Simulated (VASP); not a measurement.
The system is Ce.

```
Ce
1.0
     0.00000    2.36806    2.36806
     2.36806    0.00000    2.36806
     2.36806    2.36806    0.00000
Ce
1
Direct
  0.00000 0.00000 0.00000
```

Base run:

- Program: VASP 6.6.1
- Functional: PBE
- Potentials or basis: VASP PAW PBE potentials, release 64 (Ce)
- Cutoff: 500 eV
- k mesh: 11 × 11 × 11
- Occupations: methfessel-paxton, width 0.2 eV
- Spin: collinear spin, ferromagnetic start
- Starting moments: [1.0] μB

Its results: band gap on the k mesh zero (filled and empty bands overlap); pressure -0.4 GPa; net moment 0.00 μB per cell.

Task: The run is repeated on the same cell with these changes: occupations from methfessel-paxton, width 0.2 eV to gaussian, width 0.3 eV. What comes out?

Result: Band gap on the k mesh zero (filled and empty bands overlap); pressure 0.6 GPa; net moment 0.00 μB per cell.

Caveats: the magnetic or orbital state may not be the lowest; the moments typed at the start vanished in this run; spin-orbit coupling is left out, which moves the levels of the heavy elements; semilocal functionals describe open f shells poorly, which spoils levels, moments and volumes; so wide a smearing shifts energies and pressures (at least some runs).

Timing: of two timed runs behind this (PBE single point), the shorter needed 32 s of wall time and the longer 34 s, on one MPI rank of Intel Xeon (Emerald Rapids) or Intel Xeon 8481C. Launch command: `mpirun -np 1 vasp_std > vasp.out`. The hosts were shared with other jobs, which can slow a run.
